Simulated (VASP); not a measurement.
A run of VASP 6.6.1:

The input INCAR:

```
SYSTEM = Si2W
PREC = Accurate ; ENCUT = 500
EDIFF = 1E-6 ; ISMEAR = 0
SIGMA = 0.15 ; LREAL = .False.
LASPH = .True. ; NELM = 120
ALGO = Normal ; ISIF = 2
LWAVE = .False. ; LCHARG = .False.
GGA = PS ; NBANDS = 43
GGA_COMPAT = .False.
```

File KPOINTS:

```
regular mesh
0
Gamma
  12 12 6
  0 0 0
```

POSCAR

```
Si2W
1.0
    4.5760866017      0.0000000000      0.0000000000
   -2.2880433009      3.9630072470      0.0000000000
    0.0000000000      0.0000000000      6.6033074698
Si W
6 3
Direct
    0.8003994762      0.6007989524      0.5000000000
    0.1280407013      0.8719592987      0.8333333333
    0.7439185975      0.8719592987      0.1666666667
    0.1280407013      0.2560814025      0.5000000000
    0.8003994762      0.1996005238      0.8333333333
    0.3992010476      0.1996005238      0.1666666667
    0.0757000887      0.5378500443      0.1666666667
    0.4621499557      0.5378500443      0.8333333333
    0.4621499557     -0.0757000887      0.5000000000
```

Potentials or basis: VASP PAW PBE potentials, release 64 (Si, W_sv).

Command:

```console
$ cat potpaw_PBE.64/Si/POTCAR potpaw_PBE.64/W_sv/POTCAR > POTCAR
$ mpirun -np 1 vasp_std > vasp.out
```

Hardware: 1 thread of Oxide Virtual Turin-like Processor, on a shared host.

**Question.** Estimate the wall time of this run.

**Answer.** It took 12 min on 1 thread of Oxide Virtual Turin-like Processor (shared host), peak memory 0.45 GiB. Counts: scf iterations 14, k points 100.
